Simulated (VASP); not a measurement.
A run of VASP 6.6.1:

File INCAR:

```
PREC     = Accurate       # precision mode
ENCUT    = 500            # plane-wave cutoff, eV
EDIFF    = 1E-6           # SCF threshold, eV
ISMEAR   = 0              # smearing method
SIGMA    = 0.1            # smearing width, eV
LREAL    = False          # projectors in reciprocal space
LASPH    = True           # aspherical terms in the spheres
NELM     = 120            # most SCF steps
ALGO     = Normal         # electronic algorithm
ISIF     = 2              # what is computed and relaxed
LWAVE    = False          # write WAVECAR
LCHARG   = True           # write CHGCAR
GGA      = PS             # functional
LELF     = True           # ELF
LVHAR    = True         
NBANDS   = 28             # bands
GGA_COMPAT= False
```

KPOINTS

```
regular mesh
0
Gamma
  6 6 4
```

File POSCAR:

```
PbSe
1.0
    2.0695579035     -5.9613547025      0.0000000000
    2.0695579035      5.9613547025      0.0000000000
    0.0000000000      0.0000000000      4.2579345648
Pb Se
2 2
Direct
    0.8694366500      0.1305633500      0.7500000000
    0.1305633500      0.8694366500      0.2500000000
    0.6452029100      0.3547970900      0.7500000000
    0.3547970900      0.6452029100      0.2500000000
```

Potentials or basis: VASP PAW PBE potentials, release 64 (Pb_d, Se).

Run with:

```console
$ cat potpaw_PBE.64/Pb_d/POTCAR potpaw_PBE.64/Se/POTCAR > POTCAR
$ mpirun -np 1 vasp_std > vasp.out
```

Hardware: 1 thread of Oxide Virtual Turin-like Processor, with other jobs on the host.

Q: Estimate the wall time of this run.

A: Wall time 2.4 min on 1 thread of Oxide Virtual Turin-like Processor (shared host), peak memory 0.26 GiB. Counts: scf iterations 12, k points 39.
